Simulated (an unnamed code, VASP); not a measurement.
## InSe in VASP and in the unnamed code

The input INCAR:

```
  PREC = Accurate
  ENCUT = 520
  EDIFF = 1E-6
  ISMEAR = 0
  SIGMA = 0.03
  LREAL = F
  LASPH = T
  NELM = 60
  ALGO = Normal
  ISIF = 2
  LWAVE = F
  LCHARG = T
  GGA = PE
  IVDW = 12
  LELF = T
  LVHAR = T
  NBANDS = 48
```

Contents of KPOINTS:

```
Automatic mesh
0
Gamma
  6 6 2
```

The input POSCAR:

```
InSe
1.0
    4.0317714842      0.0000000000      0.0000000000
   -2.0158857421      3.4916165276      0.0000000000
    0.0000000000      0.0000000000     16.7623716544
In Se
4 4
Direct
    0.3558583394      0.6821591020      0.1637892960
    0.6891916728      0.3488257686      0.6637892960
    0.3558583394      0.6821591020      0.3304729070
    0.6891916728      0.3488257686      0.8304729070
    0.3558583394      0.6821591020      0.5870022351
    0.5089916241      0.2248862863      0.1099534228
    0.3558583394      0.6821591020      0.9072599679
    0.6891916728      0.3488257686      0.4072599679
```

Input for the unnamed code:

```yaml
crystal:
  lattice:
    - [4.0317714842, 0.0, 0.0]
    - [-2.0158857421, 3.4916165276, 0.0]
    - [0.0, 0.0, 16.7623716544]
  atoms:
    - { symbol: In, position: [0.3558583394, 0.682159102, 0.163789296] }
    - { symbol: In, position: [0.6891916728, 0.3488257686, 0.663789296] }
    - { symbol: In, position: [0.3558583394, 0.682159102, 0.330472907] }
    - { symbol: In, position: [0.6891916728, 0.3488257686, 0.830472907] }
    - { symbol: Se, position: [0.3558583394, 0.682159102, 0.5870022351] }
    - { symbol: Se, position: [0.5089916241, 0.2248862863, 0.1099534228] }
    - { symbol: Se, position: [0.3558583394, 0.682159102, 0.9072599679] }
    - { symbol: Se, position: [0.6891916728, 0.3488257686, 0.4072599679] }
basis:
  ecutwfc: 420
kpoints:
  mp_grid: { grid: [6, 6, 2] }
hamiltonian:
  xc: pbe
  dispersion: d3bj
scf:
  occupations: { method: gaussian, width: 0.03 }
output:
  forces: true
  stress: true
  eigenvalues: true
```

Change from the starting cell: atom 6 moved 0.75 Å.

Alike in both runs: task single point; functional PBE; dispersion D3(BJ); k mesh 6 × 6 × 2; occupations gaussian, width 0.03 eV; no spin polarisation.

|  | VASP | unnamed code |
| --- | --- | --- |
| version | VASP 6.6.1 | unnamed code |
| potentials or method | VASP PAW PBE potentials, release 64 (In_d, Se) | scalar-relativistic, plane waves, PAW |
| plane-wave cutoff (eV) | 520 | 420 |
| valence electrons in the cell | 76 | 116 |

VASP gave:

- gap on the k mesh at the Fermi level (eV): 0.25
- least direct gap on the mesh (eV): 0.25
- pressure (GPa): 4.8
- traceless stress, the component that is largest in VASP (GPa): 4.64
- rms of the force components (eV/Å): 2.050

Question: What did the unnamed code give for the same quantities?

Answer: gap on the k mesh at the Fermi level (eV): 0.26; least direct gap on the mesh (eV): 0.26; pressure (GPa): 4.8; traceless stress, the component that is largest in VASP (GPa): 4.66; rms of the force components (eV/Å): 2.057.

Atom by atom the forces differ by 0.012 eV/Å (rms over components). VASP's potentials hold 76 valence electrons a cell and the unnamed code's 116, so a difference there can come from the potentials and not from the codes.

Run times:

- unnamed code: 29 s of wall time on 2 threads of an Intel Xeon Platinum 8488C (Sapphire Rapids), started by `dft run input.yaml --threads 2 --pin off --max-ram 5120MiB --backend cpu --events-out ev --progress --plain --runs-dir out`.

Each run was timed once on a shared host, so it is rough. A run may also have computed things that aren't shown. The unnamed code was a development build. These times show the scale of the cost.
